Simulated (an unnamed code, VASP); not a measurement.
**B5Pt in VASP and in the unnamed code**

Contents of INCAR:

```
ALGO = Normal ; EDIFF = 1E-6
EDIFFG = -0.04 ; ENCUT = 600
GGA = PE ; IBRION = 2
ISIF = 3 ; ISMEAR = 0
LASPH = T ; LCHARG = F
LREAL = F ; LWAVE = F
NELM = 100 ; NSW = 90
PREC = Accurate ; SIGMA = 0.1
```

File KPOINTS:

```
k-points
0
Gamma
  6 6 4
```

Contents of POSCAR:

```
B5Pt
1.0
    3.4194158600      0.0000000000      0.0000000000
   -1.7097079300      2.9613010000      0.0000000000
    0.0000000000      0.0000000000      6.6669307300
B Pt
5 1
Direct
    0.3333333300      0.6666666700      0.7407638100
    0.3333333300      0.6666666700      0.2592361900
    0.6666666700      0.3333333300      0.2592361900
    0.6666666700      0.3333333300      0.7407638100
    0.0000000000      0.0000000000      0.0000000000
    0.0000000000      0.0000000000      0.5000000000
```

Input for the unnamed code:

```yaml
crystal:
  lattice:
    - [3.41941586, 0.0, 0.0]
    - [-1.70970793, 2.961301, 0.0]
    - [0.0, 0.0, 6.66693073]
  atoms:
    - { symbol: B, position: [0.33333333, 0.66666667, 0.74076381] }
    - { symbol: B, position: [0.33333333, 0.66666667, 0.25923619] }
    - { symbol: B, position: [0.66666667, 0.33333333, 0.25923619] }
    - { symbol: B, position: [0.66666667, 0.33333333, 0.74076381] }
    - { symbol: B, position: [0.0, 0.0, 0.0] }
    - { symbol: Pt, position: [0.0, 0.0, 0.5] }
basis:
  ecutwfc: 420
kpoints:
  mp_grid: { grid: [6, 6, 4] }
hamiltonian:
  xc: pbe
scf:
  occupations: { method: gaussian, width: 0.1 }
  lower_state_search: "off"
output:
  forces: true
  stress: true
  eigenvalues: true
relax:
  adjacent_minimum: "off"
  f_tol: 0.04
  max_steps: 70
  cell: { stress_tol: 0.4 }
```

Alike in both runs: task relaxation of cell and atoms; functional PBE; k mesh 6 × 6 × 4; occupations gaussian, width 0.1 eV; no spin polarisation.

```csv
,VASP,unnamed code
version,VASP 6.6.1,unnamed code
potentials or method,"VASP PAW PBE potentials, release 64 (B, Pt), cutoff 600 eV","scalar-relativistic, plane waves, PAW"
valence electrons in the cell,25,33
```

```csv
,VASP,unnamed code,unnamed code less VASP
"gap on the k mesh at the Fermi level, each at its own relaxed structure (eV)",none,none,-
relaxed volume (Å³/atom),8.17,8.18,+0.011
relaxed length of the cell vector where the two differ most in proportion (Å),2.921,2.923,+0.0017
```

A gap of «none» marks a metal or a gap that the smearing closes. VASP's potentials hold 25 valence electrons a cell and the unnamed code's 33, so a difference there can come from the potentials and not from the codes.

Neither program's run includes spin-orbit coupling. Noted on VASP's run: the volume moved by over 15 %.

How long it took:

- unnamed code: 14 s of wall time on 1 thread of an Arm Neoverse V2, started by `dft run input.yaml --threads 1 --pin off --max-ram 2560MiB --backend cpu --events-out ev --progress --plain --runs-dir out`.

Each time is that of a single run on a host shared with other jobs, which can slow it. The unnamed code's time covers its whole relaxation, of 9 steps. The unnamed code was a development build.
